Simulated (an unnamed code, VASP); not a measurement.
Two plane-wave programs on In2Te2O

```
In Te O
1.0
     6.24759   -3.72670    0.00000
     6.24759    3.72670    0.00000
     0.00000    0.00000    6.96376
In Te O
4 4 2
Direct
  0.31198 0.97156 0.22432
  0.02844 0.68802 0.22432
  0.97156 0.31198 0.72432
  0.68802 0.02844 0.72432
  0.93945 0.35808 0.31143
  0.64192 0.06055 0.31143
  0.06055 0.64192 0.81143
  0.35808 0.93945 0.81143
  0.26194 0.73806 0.32548
  0.73806 0.26194 0.82548
```

Alike in both runs: functional PBE; k mesh 2 × 2 × 2; occupations gaussian, width 0.15 eV; no spin polarisation.

The unnamed code relaxed the structure, and its values are those at the end. VASP's run is a single point on that final structure, the one shown.

|  | VASP | unnamed code |
| --- | --- | --- |
| version | VASP 6.6.1 | unnamed code |
| potentials or method | VASP PAW PBE potentials, release 64 (In_d, Te, O) | scalar-relativistic, plane waves, PAW |
| plane-wave cutoff (eV) | 520 | 420 |
| valence electrons in the cell | 88 | 128 |

|  | VASP | unnamed code | unnamed code less VASP |
| --- | --- | --- | --- |
| gap on the k mesh at the Fermi level (eV) | 1.19 | 1.21 | +0.015 |
| least direct gap on the mesh (eV) | 1.23 | 1.25 | +0.016 |
| pressure (GPa) | 0.3 | 0.2 | -0.08 |
| rms of the force components (eV/Å) | 0.041 | 0.030 | -0.0115 |

VASP's potentials hold 88 valence electrons a cell and the unnamed code's 128, so a difference there can come from the potentials and not from the codes.

The k mesh is coarse, so the values compare programs but aren't converged. Neither program's run includes spin-orbit coupling.

Time and hardware:

|  | unnamed code | VASP |
| --- | --- | --- |
| wall time | 293 s | not given |
| run on | 1 thread | 1 core |
| processor | Intel Xeon at 2.5 GHz (Skylake/Cascade Lake) | Intel Xeon 8259CL |
| launch command | `dft run input.yaml --threads 1 --pin off --max-ram 2560MiB --backend cpu --events-out ev --progress --plain --runs-dir out` | `mpirun -np 1 vasp_std > vasp.out` |

Each run was timed once on a host shared with other jobs, which can slow it. The unnamed code's time covers its whole relaxation, of 12 steps. The unnamed code was a development build.
